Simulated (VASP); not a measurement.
# Al2Cu (P1) in VASP: relaxation of cell and atoms with PBE

Aim: the relaxation of cell and atoms of Al2Cu with PBE.

All numbers are computed with VASP 6.6.1; they aren't measurements. Logs are shortened: lines on timing, memory, paths and dates and some standing lists are left out, and cuts for length are marked.

## Step 1: The cell of the first run

The typed cell holds 12 atoms: a = 2.886 Å, b = 4.941 Å, c = 12.896 Å, α = 90.70°, β = 88.87°, γ = 89.75°.

## Step 2: Relaxation of cell and atoms, PBE

File INCAR:

```
SYSTEM = Al2Cu
  PREC = Accurate
  ENCUT = 600
  EDIFF = 1E-6
  ISMEAR = 0
  SIGMA = 0.2
  LREAL = .FALSE.
  LASPH = .TRUE.
  NELM = 100
  ALGO = Fast
  ISIF = 3
  LWAVE = .FALSE.
  LCHARG = .FALSE.
  GGA = PE
  IBRION = 2
  NSW = 80
  EDIFFG = -0.025
```

File KPOINTS:

```
regular mesh
0
G
  8 4 2
  0 0 0
```

File POSCAR:

```
Al2Cu
1.0
    1.4376407683     -2.5026279325     -0.0278207244
   -4.2732443827     -2.4797198736      0.0297738545
    0.1344442227     -0.0723568602    -12.8948787131
Al Cu
8 4
Direct
    0.4315675673      0.8656911145      0.4837479213
    0.9904797384      0.3455915342      0.4928872977
    1.0237089082      0.6605335970      0.9901271198
    0.4587029436      0.1400982989      1.0164817711
    0.9926774130      0.6483387783      0.6737079539
    0.5482363287      0.1876132182      0.6781065028
    0.9924627860      0.6826478689      0.3301369217
    0.5142464454      0.1640955666      0.3147695746
    0.5840966071      0.8318131484      0.1545543388
    1.0340037784      0.3604441162      0.1721044294
    0.5324527414      0.7891825018      0.8547501562
    0.8973647425      0.3239502571      0.8386260125
```

Potentials or basis: VASP PAW PBE potentials, release 64 (Al, Cu).

Launch:

```sh
> cat potpaw_PBE.64/Al/POTCAR potpaw_PBE.64/Cu/POTCAR > POTCAR
> mpirun -np 1 vasp_std > vasp.out
```

OUTCAR:

```text
SYSTEM = Al2Cu
   PREC = Accurate
   ENCUT = 600
   EDIFF = 1E-6
   ISMEAR = 0
   LREAL = .FALSE.
   LASPH = .TRUE.
   NELM = 100
   ISIF = 3
   GGA = PE
   IBRION = 2
   NSW = 80
   EDIFFG = -0.025

 ion  position               nearest neighbor table
   1  0.432  0.866  0.484-   7 2.53   8 2.65   7 2.68   2 2.69   2 2.88   2 2.88   5 2.95   6 2.98
                             2 3.03   5 3.16
   2  0.990  0.346  0.493-   1 2.69   7 2.70   5 2.76   6 2.81   8 2.84   8 2.86   1 2.88   1 2.88
                             6 3.02   1 3.03
   3  0.024  0.661  0.990-  11 2.35  11 2.36   9 2.58  12 2.58   4 2.71  10 2.79   9 2.82   4 2.88
                             4 2.88   4 3.07
   4  0.459  0.140  0.016-   9 2.39  10 2.56  11 2.70   3 2.71  12 2.76  10 2.84   3 2.88   3 2.88
                            12 2.98   3 3.07
   5  0.993  0.648  0.674-   6 2.62  12 2.69  11 2.74   2 2.76   6 2.78  11 2.91   6 2.95   1 2.95
                             6 3.12   1 3.16
   6  0.548  0.188  0.678-  12 2.41   5 2.62   5 2.78   2 2.81  12 2.84   5 2.95   1 2.98   2 3.02
                            11 3.03   5 3.12
   7  0.992  0.683  0.330-   1 2.53  10 2.57   1 2.68   9 2.68   2 2.70   8 2.76   8 2.83   9 2.91
                             8 2.92   8 2.97
   8  0.514  0.164  0.315-  10 2.53  10 2.55   9 2.63   1 2.65   7 2.76   7 2.83   2 2.84   2 2.86
                             7 2.92   7 2.97
   9  0.584  0.832  0.155-   4 2.39   3 2.58   8 2.63  10 2.68   7 2.68   3 2.82   7 2.91
  10  0.034  0.360  0.172-   8 2.53   8 2.55   4 2.56   7 2.57   9 2.68   3 2.79   4 2.84
  11  0.532  0.789  0.855-   3 2.35   3 2.36  12 2.53   4 2.70   5 2.74   5 2.91   6 3.03
  12  0.897  0.324  0.839-   6 2.41  11 2.53   3 2.58   5 2.69   4 2.76   6 2.84   4 2.98

  LATTYP: Found a triclinic cell.
 ALAT       =    13.1592446594
 B/A-ratio  =     0.2193363481
 C/A-ratio  =     0.3754546667
 COS(alpha) =     0.0043194994
 COS(beta)  =     0.0129293966
 COS(gamma) =     0.2000346103

  Lattice vectors:

 A1 = (  -1.3031965456,   2.4302710723, -12.8670579887)
 A2 = (  -1.4376407683,   2.5026279325,   0.0278207244)
 A3 = (   4.2732443827,   2.4797198736,  -0.0297738545)

Analysis of symmetry for initial positions (statically):
=====================================================================
 Subroutine PRICEL returns:
 Original cell was already a primitive cell.

 Routine SETGRP: Setting up the symmetry group for a
 triclinic supercell.

 Subroutine GETGRP returns: Found  1 space group operations
 (whereof  1 operations were pure point group operations)
 out of a pool of  2 trial point group operations.

The static configuration has the point symmetry C_1 .

Analysis of symmetry for dynamics (positions and initial velocities):
[... 156 lines left out ...]
   GGA     = PE    functional components
   LHFCALC =     F    Hartree Fock is set to
   AEXX    =    0.0000 exact exchange contribution
   IVDW    =     0    specifies the selected vdW correction
   LEPSILON=     F    determine dielectric tensor
   LRPA    =     F    only Hartree local field effects (RPA)
 conjugate gradient relaxation of ions
 non-spin polarized calculation
 RMM-DIIS sequential band-by-band and
 Gauss-broadening in eV      SIGMA  =   0.20
  energy-cutoff  :      600.00
  volume of cell :      183.85
 maximum number of plane-waves:      6166
   NGX = 11   NGY = 19   NGZ = 51

--------------------------------------- Ionic step        1  -------------------------------------------

 number of electron      68.0000014 magnetization

 Free energy of the ion-electron system (eV)
  ---------------------------------------------------
  ext. energy  EPLUGINS =         0.00000000
  ---------------------------------------------------
  free energy    TOTEN  =       -44.40937305 eV

  energy without entropy =      -44.33787819  energy(sigma->0) =      -44.37362562

------------------------ aborting loop because EDIFF is reached ----------------------------------------

  FORCE on cell =-STRESS in cart. coord.  units (eV):
  Direction    XX          YY          ZZ          XY          YZ          ZX
  --------------------------------------------------------------------------------------
  -------------------------------------------------------------------------------------
  Total       -0.3889288     -1.7853261      1.3656874      0.7741820      0.3829627     -0.5010623
  in kB       -3.3894103    -15.5586400     11.9016009      6.7467898      3.3374177     -4.3666244
  external PRESSURE =      -2.3488165 kB  Pullay stress =       0.0000000 kB
[... 119 lines left out ...]
  FREE ENERGIE OF THE ION-ELECTRON SYSTEM (eV)
  ---------------------------------------------------
  free  energy   TOTEN  =       -45.1378716081 eV

  energy  without entropy=      -45.0480310066  energy(sigma->0) =      -45.09295131

[... ionic steps 4 to 31 ...]

--------------------------------------- Ionic step       32  -------------------------------------------

 number of electron      67.9999982 magnetization

------------------------ aborting loop because EDIFF is reached ----------------------------------------
[... 87 lines left out ...]
--------------------------------------- Ionic step       34  -------------------------------------------

 number of electron      67.9999981 magnetization

 Free energy of the ion-electron system (eV)
  ---------------------------------------------------
  ext. energy  EPLUGINS =         0.00000000
  ---------------------------------------------------
  free energy    TOTEN  =       -45.50413310 eV

  energy without entropy =      -45.42708912  energy(sigma->0) =      -45.46561111

 E-fermi :   8.1391     XC(G=0): -10.9209

 val. band max:        8.1262213357   @ k =   0.1250   0.2500   0.5000
 cond. band min:       8.2053308561   @ k =  -0.1250   0.2500   0.0000
 fundamental gap:      0.0791095204
 Fermi energy:         8.1391003897

 k-point     1 :       0.0000    0.0000    0.0000
  band No.  band energies     occupation
      1      -2.8820      2.00000
      2      -2.0600      2.00000
      3      -1.7745      2.00000
      4       0.6972      2.00000
      5       1.2306      2.00000
      6       2.3936      2.00000
[... 1045 lines left out ...]
     40      12.2099      0.00000
     41      13.1573      0.00000

 [... further k-points ...]

------------------------ aborting loop because EDIFF is reached ----------------------------------------

  FORCE on cell =-STRESS in cart. coord.  units (eV):
  Direction    XX          YY          ZZ          XY          YZ          ZX
  --------------------------------------------------------------------------------------
  -------------------------------------------------------------------------------------
  Total        0.0238326     -0.0527359     -0.0588388      0.0413767     -0.0011770      0.0033483
  in kB        0.2158963     -0.4777272     -0.5330132      0.3748256     -0.0106625      0.0303318
  external PRESSURE =      -0.2649480 kB  Pullay stress =       0.0000000 kB
[... 27 lines left out ...]
  FREE ENERGIE OF THE ION-ELECTRON SYSTEM (eV)
  ---------------------------------------------------
  free  energy   TOTEN  =       -45.5041330972 eV

  energy  without entropy=      -45.4270891203  energy(sigma->0) =      -45.46561111

 reached required accuracy - stopping structural energy minimisation
```

Run time: 71 min. Hardware: 1 thread of Intel Xeon 6975P-C (Granite Rapids), shared host; peak memory 0.53 GiB.

What came out:

```
Free energy                           : -45.5041 eV
Relaxed volume                        : 14.74 Å³/atom
Relaxed cell                          : a = 2.829 Å, b = 4.926 Å, c = 12.690 Å, α = 89.99°, β = 89.99°, γ = 90.00°
Space group after relaxing (to 0.1 Å) : P-6m2 (No. 187)
Energy gained by relaxing             : 91.2 meV/atom
Ionic steps                           : 34
Pressure after relaxing               : 0.0 GPa
Largest force after relaxing          : 0.023 eV/Å
Band gap on the k mesh                : zero (bands 34 and 35 overlap by 2.78 eV)
```

Forces on the atoms (eV/Å):
```
Al   0.013  0.001 -0.003
Al   0.009  0.009 -0.019
Al  -0.009 -0.007  0.009
Al  -0.015  0.002  0.002
Al   0.009 -0.013 -0.008
Al  -0.001  0.012 -0.016
Al   0.006 -0.018  0.001
Al   0.002 -0.008  0.008
Cu   0.003  0.011  0.020
Cu  -0.012  0.010  0.003
Cu  -0.001 -0.013 -0.006
Cu  -0.002  0.012  0.009
```

The path:
| step | energy change (eV) | largest force (eV/Å) | pressure (GPa) | volume (Å³) |
| --- | --- | --- | --- | --- |
| 1 | 0.0000 | 1.6293 | -0.23 | 183.85 |
| 2 | -0.5537 | 0.7956 | -1.61 | 183.24 |
| 3 | -0.7285 | 0.5643 | -1.98 | 182.61 |
| 4 | -0.8465 | 0.4911 | 0.74 | 176.57 |
| 5 | -0.8571 | 0.4595 | 2.10 | 173.97 |
| 6 | -0.9508 | 0.3722 | 1.52 | 174.67 |
| 7 | -1.0081 | 0.3380 | 0.79 | 175.73 |
| 8 | -1.0408 | 0.2326 | -0.57 | 178.05 |
| 9 | -1.0442 | 0.1949 | -1.08 | 179.02 |
| 10 | -1.0656 | 0.1268 | -0.09 | 177.13 |
| 11 | -1.0671 | 0.1274 | 0.21 | 176.52 |
| 12 | -1.0751 | 0.1077 | 0.17 | 176.64 |
| 13 | -1.0835 | 0.0713 | 0.07 | 176.87 |
| 14 | -1.0839 | 0.0636 | 0.01 | 176.93 |
| 15 | -1.0869 | 0.0499 | -0.07 | 177.02 |
| 16 | -1.0876 | 0.0533 | -0.07 | 177.09 |
| 17 | -1.0897 | 0.0499 | 0.03 | 176.75 |
| 18 | -1.0907 | 0.0464 | 0.20 | 176.42 |
| 19 | -1.0897 | 0.0637 | 0.53 | 175.76 |
| 20 | -1.0908 | 0.0447 | 0.34 | 176.23 |
| 21 | -1.0915 | 0.0414 | 0.11 | 176.41 |
| 22 | -1.0919 | 0.0418 | 0.11 | 176.52 |
| 23 | -1.0923 | 0.0454 | -0.10 | 176.74 |
| 24 | -1.0924 | 0.0463 | 0.12 | 176.79 |
| 25 | -1.0925 | 0.0488 | -0.16 | 176.88 |
| 26 | -1.0930 | 0.0428 | 0.04 | 176.83 |
| 27 | -1.0938 | 0.0330 | 0.05 | 176.71 |
| 28 | -1.0933 | 0.0545 | 0.15 | 176.47 |
| 29 | -1.0939 | 0.0359 | 0.14 | 176.64 |
| 30 | -1.0944 | 0.0348 | -0.31 | 176.92 |
| 31 | -1.0944 | 0.0346 | -0.11 | 176.89 |
| 32 | -1.0944 | 0.0346 | -0.04 | 176.91 |
| 33 | -1.0944 | 0.0346 | -0.03 | 176.92 |
| 34 | -1.0948 | 0.0229 | -0.03 | 176.86 |

Final structure:
```
CELL_PARAMETERS angstrom
1.41465 -2.45019 -0.00029
-4.26604 -2.46292 -0.00126
0.00168 -0.00021 -12.69038
ATOMIC_POSITIONS crystal
Al 0.49453 0.83629 0.49983
Al 0.99669 0.33639 0.49960
Al 0.00159 0.66410 0.00038
Al 0.50426 0.16383 0.99995
Al 0.99691 0.66764 0.68046
Al 0.50133 0.16786 0.68045
Al 0.99642 0.66664 0.31928
Al 0.49829 0.16681 0.31944
Cu 0.50206 0.83333 0.15885
Cu 0.00448 0.33180 0.15843
Cu 0.49837 0.83200 0.84154
Cu 0.00508 0.33331 0.84179
```

Levels at points of the mesh, in eV from the Fermi level:
```tsv
k point	band 30	band 31	band 32	band 33	band 34	band 35	band 36	band 37	band 38	band 39
(0.00, 0.00, 0.00)	-2.66	-2.66	-2.28	-1.15	-0.90	-0.76	0.11	0.59	2.43	3.67
(0.50, 0.00, 0.00)	-1.46	-0.38	-0.37	-0.32	-0.30	0.56	0.58	0.85	0.86	1.21
(0.00, 0.50, 0.00)	-3.07	-1.11	-1.10	-0.06	-0.06	2.51	2.51	3.60	3.61	3.72
(0.50, 0.50, 0.00)	-2.65	-2.25	-2.25	-0.86	-0.86	-0.73	-0.72	0.15	0.16	0.64
(0.00, 0.00, 0.50)	-2.66	-2.38	-1.96	-1.61	-0.90	0.10	1.12	1.42	1.64	1.69
(0.50, 0.00, 0.50)	-0.82	-0.36	-0.36	-0.35	-0.35	0.40	0.43	0.55	0.56	0.99
(0.00, 0.50, 0.50)	-2.67	-2.55	-2.55	1.63	1.64	2.52	2.52	2.59	2.59	3.75
(0.50, 0.50, 0.50)	-2.34	-1.94	-1.94	-1.58	-1.57	-0.86	-0.86	1.17	1.18	1.46
```

The gap in the log of VASP goes by the Fermi energy; the results here count the filled bands.